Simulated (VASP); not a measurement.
Runs of VASP 6.6.1 on MgSi. The structure is that of space group Fm-3m (No. 225), or close to it. The cells are those of the table. 

```csv
task,cell,gap on the mesh (eV),pressure (GPa)
relaxation of cell and atoms,"relaxed to 40 GPa from a = 3.663 Å, angles 60.0°, 2 atoms",none,40.3
single point,"a = 3.898 Å, angles 60.0°, 2 atoms",none,-0.1
single point,"a = 3.334 Å, angles 60.0°, 2 atoms",none,(a)
single point,"a = 3.595 Å, angles 60.0°, 2 atoms",none,20.0
```

Alike in all rows: level PBE; potentials or basis VASP PAW PBE potentials, release 64 (Mg, Si); no spin polarisation; k mesh 8 × 8 × 8; cutoff (eV) 600; smearing gaussian 0.1 eV.

Q: Estimate the missing entries.

A: (a) 60.5.

Caveats: the cell stands under pressure (at least some runs); the cell is relaxed towards a set pressure, so the run minimises the enthalpy, not the energy (at least some runs).

A gap of «none» marks levels without a gap at the run's occupations.

Wall-clock times with 2 atoms in the input: PBE single point (3 runs), 8.8 to 16 s each; PBE cell relaxation, 32 s. They ran on one MPI rank of Intel Xeon (Emerald Rapids) or Intel Xeon 8481C. The times give a sense of scale, and aren't a controlled comparison. The hosts were shared with other jobs.
